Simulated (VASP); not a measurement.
Wanted: the native input for a VASP 6.6.1 run.

* Task: single point
* Functional: PBEsol
* Potentials or basis: VASP PAW PBE potentials, release 64 (O, Y_sv, Hf_pv)
* Cutoff: 520 eV
* k mesh: 4 × 3 × 3
* Occupations: gaussian, width 0.1 eV
* Spin: no spin polarisation
* Dipole correction: no
* Further INCAR settings: ALGO = Normal; EDIFF = 1e-06; NBANDS = 66; ISYM = 0

The structure of Y2Hf3O9 lies in POSCAR:

```
Y2Hf3O9
1.0
   -5.2095041652     -0.0272358049      0.0693710789
   -2.6122018171      5.1055544165      2.6693279015
   -2.5217631013      2.4597195834     -5.0621018375
O Y Hf
9 2 3
Direct
    0.6690002375      0.2819615479      0.8908253661
    0.8176514107      0.7236443523      0.1030361153
    0.4627503026      0.9030493275      0.7193405378
    0.0608539643      0.1001066344      0.3011956311
    0.9948050714      0.8424252043      0.6578728537
    0.5199498306      0.1308324139      0.3369080413
    0.1704292647      0.3501807184      0.8196925342
    0.7026385531      0.5095184975      0.5123448293
    0.3607568795      0.6732088925      0.1391482650
    0.0022430980      0.9921757025      0.0034306706
    0.1827963619      0.4036222657      0.1738052293
    0.6516870588      0.1663582048      0.6004947813
    0.7516833442      0.5968298217      0.8303651578
    0.4164474776      0.8340761674      0.4015576754
```

The input as run:

INCAR

```
SYSTEM = Y2Hf3O9
ALGO = Normal ; EDIFF = 1E-6
ENCUT = 520 ; GGA = PS
ISIF = 2 ; ISMEAR = 0
ISYM = 0 ; LASPH = .True.
LCHARG = .True. ; LELF = .True.
LREAL = .False. ; LVHAR = .True.
LWAVE = .False. ; NBANDS = 66
NELM = 80 ; PREC = Accurate
SIGMA = 0.1
```

KPOINTS

```
k-points
0
Gamma
  4 3 3
  0 0 0
```

Potentials or basis: VASP PAW PBE potentials, release 64 (O, Y_sv, Hf_pv).

Run with:

```bash
$ cat potpaw_PBE.64/O/POTCAR potpaw_PBE.64/Y_sv/POTCAR potpaw_PBE.64/Hf_pv/POTCAR > POTCAR
$ mpirun -np 1 vasp_std > vasp.out
```

Results of the run:

```
Pressure               : -1.8 GPa
Largest force          : 0.158 eV/Å
Band gap on the k mesh : 4.20 eV (least direct gap 4.22 eV)
```

Caveat: the PAW data sets were made with another functional, which shifts forces and pressure a little; spin-orbit coupling is left out, which moves the levels of the heavy elements.

It took 4.5 min on 1 thread of Intel(R) Xeon(R) Platinum 8259CL CPU @ 2.50GHz (Skylake/Cascade Lake), with other jobs on the host, peak memory 0.39 GiB.
